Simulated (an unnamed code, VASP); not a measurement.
# MgZrH5: VASP beside the unnamed code

File INCAR:

```
SYSTEM = MgZrH5
PREC = Accurate
ENCUT = 600
EDIFF = 1E-6
ISMEAR = -1
SIGMA = 0.15
LREAL = .False.
LASPH = .True.
NELM = 100
ALGO = Normal
ISIF = 3
LWAVE = .False.
LCHARG = .False.
GGA = PE
IBRION = 2
NSW = 80
EDIFFG = -0.001
```

File KPOINTS:

```
regular mesh
0
Gamma
  10 10 8
  0 0 0
```

POSCAR

```
MgZrH5
1.0
    3.5138800343      0.0000000000      0.0000000000
    0.0000000000      3.5138800343      0.0000000000
    0.0000000000      0.0000000000      4.4075079777
Mg Zr H
1 1 5
Direct
    0.5000000000      0.5000000000      0.0000000000
    0.0000000000      0.0000000000      0.5000000000
    0.0000000000      0.5000000000      0.2646807793
    0.0000000000      0.5000000000      0.7353192207
    0.5000000000      0.0000000000      0.2646807793
    0.5000000000      0.0000000000      0.7353192207
    0.0000000000      0.0000000000      0.0000000000
```

Input for the unnamed code:

```yaml
crystal:
  lattice:
    - [3.5138800343, 0.0, 0.0]
    - [0.0, 3.5138800343, 0.0]
    - [0.0, 0.0, 4.4075079777]
  atoms:
    - { symbol: Mg, position: [0.5, 0.5, 0.0] }
    - { symbol: Zr, position: [0.0, 0.0, 0.5] }
    - { symbol: H, position: [0.0, 0.5, 0.2646807793] }
    - { symbol: H, position: [0.0, 0.5, 0.7353192207] }
    - { symbol: H, position: [0.5, 0.0, 0.2646807793] }
    - { symbol: H, position: [0.5, 0.0, 0.7353192207] }
    - { symbol: H, position: [0.0, 0.0, 0.0] }
basis:
  ecutwfc: 420
kpoints:
  mp_grid: { grid: [10, 10, 8] }
hamiltonian:
  xc: pbe
scf:
  occupations: { method: fermi_dirac, width: 0.15 }
output:
  forces: true
  stress: true
  eigenvalues: true
relax:
  adjacent_minimum: "off"
  f_tol: 0.001
  max_steps: 60
  cell: { stress_tol: 0.01 }
```

Alike in both runs: task relaxation of cell and atoms; functional PBE; k mesh 10 × 10 × 8; occupations fermi-dirac, width 0.15 eV; no spin polarisation.

```csv
,VASP,unnamed code
version,VASP 6.6.1,unnamed code
potentials or method,"VASP PAW PBE potentials, release 64 (Mg, Zr_sv, H)","scalar-relativistic, plane waves, PAW"
plane-wave cutoff (eV),600,420
valence electrons in the cell,19,27
```

|  | VASP | unnamed code | unnamed code less VASP |
| --- | --- | --- | --- |
| gap on the k mesh at the Fermi level, each at its own relaxed structure (eV) | none | none | - |
| relaxed volume (Å³/atom) | 7.77 | 7.78 | +0.012 |
| relaxed length of the cell vector where the two differ most in proportion (Å) | 4.413 | 4.415 | +0.0029 |

A gap of «none» marks a metal or a gap that the smearing closes. VASP's potentials hold 19 valence electrons a cell and the unnamed code's 27, so a difference there can come from the potentials and not from the codes.

Time and hardware:

|  | VASP | unnamed code |
| --- | --- | --- |
| wall time | not given | 79 s |
| run on | 1 core | 1 thread |
| processor | Intel Xeon 8259CL | Arm Neoverse N1 |
| launch command | `mpirun -np 1 vasp_std > vasp.out` | `dft run input.yaml --threads 1 --pin off --max-ram 2048MiB --backend cpu --events-out ev --progress --plain --runs-dir out` |

Each run was timed once on a host shared with other jobs, which can slow it. The unnamed code's time covers its whole relaxation, of 7 steps. The unnamed code was a development build. These times show the scale of the cost.
